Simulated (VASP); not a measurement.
Here is a VASP 6.6.1 calculation.

The input INCAR:

```
PREC     = Accurate       # precision mode
ENCUT    = 520            # plane-wave cutoff, eV
EDIFF    = 1E-7           # SCF threshold, eV
ISMEAR   = -1             # smearing method
SIGMA    = 0.05           # smearing width, eV
LREAL    = F              # projectors in reciprocal space
LASPH    = T              # aspherical terms in the spheres
NELM     = 150            # most SCF steps
ALGO     = Normal         # electronic algorithm
ISIF     = 2              # what is computed and relaxed
LWAVE    = F              # write WAVECAR
LCHARG   = F              # write CHGCAR
ISPIN    = 2              # spin polarisation
MAGMOM   = 2.5 2.5        # initial moments
LORBIT   = 11             # projections on sites
LMAXMIX  = 4              # l up to which the mixer works
GGA      = PE             # functional
NBANDS   = 19             # bands
```

KPOINTS

```
regular mesh
0
Gamma
  18 18 18
```

POSCAR

```
Fe
1.0
   -2.2912415296      2.2912415296      1.2223578945
    2.2912415296     -2.2912415296      1.2223578945
    2.2912415296      2.2912415296     -1.2223578945
Fe
2
Direct
   -0.3750000000     -0.1250000000     -0.2500000000
    0.3750000000      0.1250000000      0.2500000000
```

Potentials or basis: VASP PAW PBE potentials, release 64 (Fe).

Command:

```sh
$ cat potpaw_PBE.64/Fe/POTCAR > POTCAR
$ mpirun -np 1 vasp_std > vasp.out
```

(1) Estimate the net moment.

(2) Estimate the pressure.

Answers

(1) 5.05 μB per cell.

(2) -0.1 GPa.

The PBE single point behind this (2 atoms in its input) needed 7.7 min (wall time) on one MPI rank of Intel Xeon 8259CL. The host was shared with other jobs.
